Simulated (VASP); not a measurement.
Al2O3, 20 atoms in the cell. The typed cell holds 20 atoms: a = 9.194 Å, b = 9.194 Å, c = 9.194 Å, α = 30.38°, β = 30.38°, γ = 30.38°. 

```yaml
Program: VASP 6.6.1
Task: single point
Functional: LDA
Potentials_or_basis: VASP PAW LDA potentials, release 64 (Al, O)
Cutoff: 520 eV
k_mesh: 3 × 3 × 3
Occupations: fermi-dirac, width 0.17 eV
Spin: no spin polarisation
Dipole_correction: no
Further_INCAR_settings: LREAL = Auto; ALGO = Normal; EDIFF = 1e-06; NBANDS = 64
```

Potentials or basis: VASP PAW LDA potentials, release 64 (Al, O).

The run is started by

```bash
$ cat potpaw_LDA.64/Al/POTCAR potpaw_LDA.64/O/POTCAR > POTCAR
$ mpirun -np 1 vasp_std > vasp.out
```

Hardware: 1 thread of Intel(R) Xeon(R) Platinum 8488C (Sapphire Rapids) (shared host).

Estimate the wall time of this run.

Wall time 17 min on 1 thread of Intel(R) Xeon(R) Platinum 8488C (Sapphire Rapids) (shared host), peak memory 0.54 GiB. Counts: scf iterations 16, k points 14.
